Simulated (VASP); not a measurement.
**Cl: single point with PBEsol**

Crystal: Cl.

```
Cl
1.0
     0.00000    2.43834    2.43834
     2.43834    0.00000    2.43834
     2.43834    2.43834    0.00000
Cl
2
Cartesian
  -0.6096 -0.6096 -0.6096
  0.6096 0.6096 0.6096
```

| Quantity | Value |
| --- | --- |
| Program | VASP 6.6.1 |
| Task | single point |
| Functional | PBEsol |
| Potentials or basis | VASP PAW PBE potentials, release 64 (Cl) |
| Cutoff | 500 eV |
| k mesh | 13 × 13 × 13 |
| Occupations | fermi-dirac, width 0.05 eV |
| Spin | no spin polarisation |
| Dipole correction | no |
| Further INCAR settings | ALGO = Normal; EDIFF = 1e-06; NBANDS = 14 |

The pressure is 78.6 GPa and the band gap on the k mesh is zero (bands 7 and 8 overlap by 5.27 eV).

Levels at points of the mesh, in eV from the Fermi level:
| k point | band 4 | band 5 | band 6 | band 7 | band 8 | band 9 | band 10 | band 11 |
| --- | --- | --- | --- | --- | --- | --- | --- | --- |
| (0.00, 0.00, 0.00) | -7.67 | -7.67 | -3.42 | -3.42 | -3.42 | 5.42 | 7.29 | 7.29 |

Wall time 68 s on 1 thread of Intel(R) Xeon(R) Processor (Emerald Rapids), with other jobs on the host, peak memory 0.16 GiB.

Caveat: the cell stands under pressure; the PAW data sets were made with another functional, which shifts forces and pressure a little.
